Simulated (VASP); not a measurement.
# Ti (P6/mmm) in VASP: notebook

The runs below take Ti through single point, relaxation of shape and atoms at fixed volume, relaxation of cell and atoms, with PBEsol.

All numbers are computed with VASP 6.6.1; they aren't measurements. Logs are shortened: lines on timing, memory, paths and dates and some standing lists are left out, and cuts for length are marked.

### 1 The cell of the first run

It takes space group P6/mmm (No. 191, hexagonal). The conventional cell has a = 4.555 Å, b = 4.555 Å, c = 2.814 Å, α = 90.00°, β = 90.00°, γ = 120.00°. Within 3.7 Å of Ti (site symmetry 6/mmm) lie 14 Ti at 2.81 to 2.98 Å. Within 3.5 Å of Ti (site symmetry -6m2) lie 11 Ti at 2.63 to 2.98 Å.

This isn't the form of Ti at room conditions, which is hcp.

### 2 Single point, PBEsol (16.85 Å³/atom)

INCAR

```
SYSTEM = Ti
PREC     = Accurate       ! precision mode
ENCUT    = 520            ! plane-wave cutoff, eV
EDIFF    = 1E-6           ! SCF threshold, eV
ISMEAR   = -1             ! smearing method
SIGMA    = 0.15           ! smearing width, eV
LREAL    = .FALSE.        ! projectors in reciprocal space
LASPH    = .TRUE.         ! aspherical terms in the spheres
NELM     = 60             ! most SCF steps
ALGO     = Fast           ! electronic algorithm
ISIF     = 2              ! what is computed and relaxed
LWAVE    = .FALSE.        ! write WAVECAR
LCHARG   = .FALSE.        ! write CHGCAR
GGA      = PS             ! functional
NBANDS   = 25             ! bands
```

KPOINTS

```
regular mesh
0
G
  12 12 14
  0 0 0
```

POSCAR

```
Ti
1.0
    4.5546524779      0.0000000000      0.0000000000
   -2.2773262389      3.9444447512      0.0000000000
    0.0000000000      0.0000000000      2.8137745807
Ti
3
Direct
    0.0000000000      0.0000000000      0.0000000000
    0.3333333333      0.6666666667      0.5000000000
    0.6666666667      0.3333333333      0.5000000000
```

Potentials or basis: VASP PAW PBE potentials, release 64 (Ti_sv).

On the command line:

```bash
$ cat potpaw_PBE.64/Ti_sv/POTCAR > POTCAR
$ mpirun -np 1 vasp_std > vasp.out
```

OUTCAR:

```text
SYSTEM = Ti
   PREC = Accurate
   ENCUT = 520
   EDIFF = 1E-6
   ISMEAR = -1
   LREAL = .FALSE.
   LASPH = .TRUE.
   NELM = 60
   ISIF = 2
   GGA = PS

 ion  position               nearest neighbor table
   1  0.000  0.000  0.000-
   2  0.333  0.667  0.500-   3 2.63   3 2.63   3 2.63
   3  0.667  0.333  0.500-   2 2.63   2 2.63   2 2.63

  LATTYP: Found a hexagonal cell.
 ALAT       =     4.5546524779
 C/A-ratio  =     0.6177803014

  Lattice vectors:

 A1 = (   4.5546524779,   0.0000000000,   0.0000000000)
 A2 = (  -2.2773262389,   3.9444447512,   0.0000000000)
 A3 = (   0.0000000000,   0.0000000000,   2.8137745807)

Analysis of symmetry for initial positions (statically):
=====================================================================
 Subroutine PRICEL returns:
 Original cell was already a primitive cell.

 Routine SETGRP: Setting up the symmetry group for a
 hexagonal supercell.

 Subroutine GETGRP returns: Found 24 space group operations
 (whereof 24 operations were pure point group operations)
 out of a pool of 24 trial point group operations.

The static configuration has the point symmetry D_6h.

Analysis of symmetry for dynamics (positions and initial velocities):
=====================================================================
 Subroutine PRICEL returns:
 Original cell was already a primitive cell.

 Routine SETGRP: Setting up the symmetry group for a
 hexagonal supercell.

 Subroutine GETGRP returns: Found 24 space group operations
 (whereof 24 operations were pure point group operations)
 out of a pool of 24 trial point group operations.

The dynamic configuration has the point symmetry D_6h.

 Subroutine INISYM returns: Found 24 space group operations
 (whereof 24 operations are pure point group operations),
 and found     1 'primitive' translations

----------------------------------------------------------------------------------------

                                     Primitive cell

  volume of cell :      50.5511

  direct lattice vectors                    reciprocal lattice vectors
     4.554652478  0.000000000  0.000000000     0.219555719  0.126760554  0.000000000
    -2.277326239  3.944444751  0.000000000     0.000000000  0.253521107  0.000000000
     0.000000000  0.000000000  2.813774581     0.000000000  0.000000000  0.355394496

  length of vectors
[... 82 lines left out ...]
   ENCUT  =  520.0 eV  38.22 Ry    6.18 a.u.   8.47  8.47  5.23*2*pi/ulx,y,z
   NELM   =     60;   NELMIN=  2; NELMDL= -5     # of ELM steps
   EDIFF  = 0.1E-05   stopping-criterion for ELM
   LREAL  =      F    real-space projection
   EDIFFG = 0.1E-04   stopping-criterion for IOM
   NSW    =      0    number of steps for IOM
   IBRION =     -1    ionic relax: 0-MD 1-quasi-New 2-CG
   NFREE  =      0    steps in history (QN), initial steepest desc. (CG)
   ISIF   =      2    stress and relaxation
   ISYM   =      2    0-nonsym 1-usesym 2-fastsym
   POTIM  = 0.5000    time-step for ionic-motion
   TEBEG  =    0.0;   TEEND  =   0.0 temperature during run
   PSTRESS=    0.0 pullay stress
   NELECT =      36.0000    total number of electrons
   NUPDOWN=      -1.0000    fix difference up-down
   EMIN   =  10.00;   EMAX   =-10.00  energy-range for DOS
   EFERMI =   0.00;   METHOD = LEGACY
   ISMEAR =    -1;   SIGMA  =   0.15  broadening in eV -4-tet -1-fermi 0-gaus
   EFERMI_NEDOS =   21; number of points for ismear=-14 and -15
   IALGO  =     68    algorithm
   IMIX   =      4    mixing-type and parameters
     AMIX     =   0.40;   BMIX     =  1.00
     AMIX_MAG =   1.60;   BMIX_MAG =  1.00
  volume/ion in A,a.u.               =      16.85       113.71
  Fermi-wavevector in a.u.,A,eV,Ry     =   1.461949  2.762683 29.079658  2.137295
  Thomas-Fermi vector in A             =   2.578220
   LORBIT       =      0    0 simple, 1 ext, 2 COOP (PROOUT), +10 PAW based schemes
   GGA     = PS    functional components
   LHFCALC =     F    Hartree Fock is set to
   AEXX    =    0.0000 exact exchange contribution
   IVDW    =     0    specifies the selected vdW correction
   LEPSILON=     F    determine dielectric tensor
   LRPA    =     F    only Hartree local field effects (RPA)
 non-spin polarized calculation
 RMM-DIIS sequential band-by-band and
  energy-cutoff  :      520.00
  volume of cell :       50.55
 maximum number of plane-waves:      1402
 NGX is ok and might be reduce to    36

 number of electron      35.9999994 magnetization

 Free energy of the ion-electron system (eV)
  ---------------------------------------------------
  ext. energy  EPLUGINS =         0.00000000
  ---------------------------------------------------
  free energy    TOTEN  =       -25.16508659 eV

  energy without entropy =      -24.90438273  energy(sigma->0) =      -25.03473466

 E-fermi :   8.3871     XC(G=0): -11.7786

 val. band max:        8.3844460358   @ k =   0.3333   0.3333   0.2143
 cond. band min:       8.3888500211   @ k =   0.3333   0.1667   0.0714
 fundamental gap:      0.0044039853
 Fermi energy:         8.3870992332

 k-point     1 :       0.0000    0.0000    0.0000
  band No.  band energies     occupation
      1     -48.1564      2.00000
      2     -47.9403      2.00000
      3     -47.7705      2.00000
      4     -24.5742      2.00000
      5     -24.5742      2.00000
      6     -24.5258      2.00000
[... 661 lines left out ...]
     24      10.5406      0.00000
     25      11.1258      0.00000

 [... further k-points ...]

------------------------ aborting loop because EDIFF is reached ----------------------------------------

  FORCE on cell =-STRESS in cart. coord.  units (eV):
  Direction    XX          YY          ZZ          XY          YZ          ZX
  --------------------------------------------------------------------------------------
  -------------------------------------------------------------------------------------
  Total       -0.8028508     -0.8028508     -0.8041468     -0.0000000      0.0000000     -0.0000000
  in kB      -25.4457345    -25.4457345    -25.4868116     -0.0000000      0.0000000     -0.0000000
  external PRESSURE =     -25.4594268 kB  Pullay stress =       0.0000000 kB

 VOLUME and BASIS-vectors are now :
 -----------------------------------------------------------------------------
  energy-cutoff  :      520.00
  volume of cell :       50.55
      direct lattice vectors                 reciprocal lattice vectors
     4.554652478  0.000000000  0.000000000     0.219555719  0.126760554  0.000000000
    -2.277326239  3.944444751  0.000000000     0.000000000  0.253521107  0.000000000
     0.000000000  0.000000000  2.813774581     0.000000000  0.000000000  0.355394496

 POSITION                                       TOTAL-FORCE (eV/Angst)
 -----------------------------------------------------------------------------------
      0.00000      0.00000      0.00000         0.000000      0.000000      0.000000
     -0.00000      2.62963      1.40689         0.000000      0.000000     -0.000000
      2.27733      1.31481      1.40689        -0.000000      0.000000      0.000000
 -----------------------------------------------------------------------------------
    total drift:                                0.000000      0.000000     -0.000000

  FREE ENERGIE OF THE ION-ELECTRON SYSTEM (eV)
  ---------------------------------------------------
  free  energy   TOTEN  =       -25.1650865875 eV

  energy  without entropy=      -24.9043827303  energy(sigma->0) =      -25.03473466
```

OSZICAR:

```text
N       E                     dE             d eps       ncg     rms          rms(c)
DAV:   1     0.429123166038E+03    0.42912E+03   -0.18669E+04  7600   0.180E+03
DAV:   2     0.199890405876E+02   -0.40913E+03   -0.40236E+03  7688   0.517E+02
DAV:   3    -0.250500559286E+02   -0.45039E+02   -0.43885E+02 14051   0.147E+02
[... 39 lines left out ...]
RMM:  43    -0.251650858134E+02   -0.51104E-06   -0.15418E-05  5697   0.139E-02    0.633E-03
RMM:  44    -0.251650861815E+02   -0.36812E-06   -0.13951E-05  5562   0.135E-02    0.663E-03
RMM:  45    -0.251650864229E+02   -0.24139E-06   -0.12438E-05  5556   0.129E-02    0.677E-03
RMM:  46    -0.251650865552E+02   -0.13231E-06   -0.11426E-05  5109   0.125E-02    0.717E-03
RMM:  47    -0.251650866164E+02   -0.61210E-07   -0.10609E-05  5735   0.124E-02    0.692E-03
RMM:  48    -0.251650865875E+02    0.28958E-07   -0.97656E-06  6227   0.123E-02
   1 F= -.25165087E+02 E0= -.25034735E+02  d E =-.260704E+00
```

stdout:

```text
POSCAR found type information on POSCAR Ti
 POSCAR found :  1 types and       3 ions
 scaLAPACK will be used
 -----------------------------------------------------------------------------
|                                                                             |
|                                                                             |
|     You enforced a specific xc type in the INCAR file but a different       |
[... 32 lines left out ...]
WARNING in EDDRMM: call to ZHEGV failed, returncode =   6  3     15
WARNING in EDDRMM: call to ZHEGV failed, returncode =   6  3      8
WARNING in EDDRMM: call to ZHEGV failed, returncode =   8  4     12
WARNING in EDDRMM: call to ZHEGV failed, returncode =   8  4      9
WARNING in EDDRMM: call to ZHEGV failed, returncode =   8  4      4
WARNING in EDDRMM: call to ZHEGV failed, returncode =   6  3     24
WARNING in EDDRMM: call to ZHEGV failed, returncode =   8  4      4
```

It took 12 min on 1 thread of AMD EPYC 7R13 (Zen 3), shared host; peak memory 0.25 GiB.

Results:

| Quantity | Value |
| --- | --- |
| Free energy | -25.1651 eV |
| Pressure | -2.5 GPa |
| Band gap on the k mesh | zero (bands 18 and 19 overlap by 0.29 eV) |

Levels at points of the mesh, in eV from the Fermi level:
```csv
k point,band 14,band 15,band 16,band 17,band 18,band 19,band 20,band 21,band 22,band 23
"(0.00, 0.00, 0.00)",-1.95,-0.67,-0.67,-0.58,-0.58,-0.02,0.72,1.35,1.35,1.91
"(0.50, 0.00, 0.00)",-3.56,-2.63,-0.40,-0.38,-0.34,0.11,0.57,1.10,1.19,2.02
"(0.00, 0.00, 0.50)",-2.10,-2.10,-1.69,-1.61,-1.61,1.09,1.09,1.30,1.30,3.07
"(0.50, 0.00, 0.50)",-2.09,-1.70,-1.14,-0.65,-0.61,0.40,0.89,1.00,1.10,2.31
```

Caveat: the PAW data sets were made with another functional, which shifts forces and pressure a little.

### 3 Relaxation of shape and atoms at fixed volume, PBEsol (16.19 Å³/atom)

This run uses another cell than the first one, of 16.19 Å³/atom.

INCAR

```
SYSTEM = Ti
PREC = Accurate
ENCUT = 600
EDIFF = 1E-7
ISMEAR = -1
SIGMA = 0.15
LREAL = .FALSE.
LASPH = .TRUE.
NELM = 100
ALGO = Fast
ISIF = 4
LWAVE = .FALSE.
LCHARG = .FALSE.
GGA = PS
IBRION = 2
NSW = 80
EDIFFG = -0.001
```

KPOINTS

```
Automatic mesh
0
G
  12 12 14
  0 0 0
```

POSCAR

```
Ti
1.0
    4.4931540787      0.0000000000      0.0000000000
   -2.2465770393      3.8911855753      0.0000000000
    0.0000000000      0.0000000000      2.7779413608
Ti
3
Direct
    0.0000000000      0.0000000000      0.0000000000
    0.3333333333      0.6666666667      0.5000000000
    0.6666666667      0.3333333333      0.5000000000
```

Potentials or basis: VASP PAW PBE potentials, release 64 (Ti_sv).

On the command line:

```bash
$ cat potpaw_PBE.64/Ti_sv/POTCAR > POTCAR
$ mpirun -np 1 vasp_std > vasp.out
```

Wall time 52 min (1 thread of AMD EPYC 7R13 (Zen 3), shared host); peak memory 0.26 GiB.

It converged, with:

```
Free energy               : -25.1664 eV
Energy gained by relaxing : 130.6 meV/atom
Ionic steps               : 21
Pressure after relaxing   : 2.2 GPa
Band gap on the k mesh    : zero (bands 18 and 19 overlap by 0.33 eV)
```

Step by step:
| step | energy change (eV) | largest force (eV/Å) | pressure (GPa) | volume (Å³) |
| --- | --- | --- | --- | --- |
| 1 | 0.0000 | 0.0000 | 1.55 | 48.57 |
| 2 | -0.3767 | 0.0000 | 2.25 | 48.57 |
| 3 | -0.3918 | 0.0000 | 2.19 | 48.57 |
| 4 | -0.3918 | 0.0000 | 2.18 | 48.57 |
| 5 | -0.3918 | 0.0000 | 2.19 | 48.57 |
| 6 | -0.3918 | 0.0000 | 2.18 | 48.57 |
| 7 | -0.3918 | 0.0000 | 2.18 | 48.57 |
| 8 | -0.3918 | 0.0000 | 2.18 | 48.57 |
| 9 | -0.3918 | 0.0000 | 2.18 | 48.57 |
| 10 | -0.3918 | 0.0000 | 2.18 | 48.57 |
| 11 | -0.3918 | 0.0000 | 2.18 | 48.57 |
| 12 | -0.3918 | 0.0000 | 2.18 | 48.57 |
| 13 | -0.3918 | 0.0000 | 2.18 | 48.57 |
| 14 | -0.3918 | 0.0000 | 2.18 | 48.57 |
| 15 | -0.3918 | 0.0000 | 2.18 | 48.57 |
| 16 | -0.3918 | 0.0000 | 2.18 | 48.57 |
| 17 | -0.3918 | 0.0000 | 2.18 | 48.57 |
| 18 | -0.3918 | 0.0000 | 2.18 | 48.57 |
| 19 | -0.3918 | 0.0000 | 2.18 | 48.57 |
| 20 | -0.3918 | 0.0000 | 2.18 | 48.57 |
| 21 | -0.3918 | 0.0000 | 2.18 | 48.57 |

Final structure:
```
Ti
1.0
     4.49205    0.00000    0.00000
    -2.24603    3.89023    0.00000
     0.00000    0.00000    2.77931
Ti
3
Direct
  0.00000 0.00000 0.00000
  0.33333 0.66667 0.50000
  0.66667 0.33333 0.50000
```

Levels at points of the mesh, in eV from the Fermi level:
```tsv
k point	band 15	band 16	band 17	band 18	band 19	band 20	band 21	band 22
(0.00, 0.00, 0.00)	-0.67	-0.67	-0.59	-0.59	0.00	0.75	1.40	1.40
(0.50, 0.00, 0.00)	-2.74	-0.44	-0.41	-0.36	0.09	0.60	1.12	1.33
(0.00, 0.00, 0.50)	-2.18	-1.70	-1.70	-1.68	1.13	1.13	1.37	1.37
(0.50, 0.00, 0.50)	-1.81	-1.23	-0.66	-0.64	0.40	0.92	1.12	1.17
```

Caveat: the PAW data sets were made with another functional, which shifts forces and pressure a little.

(Part 1 of 3 ends here.)
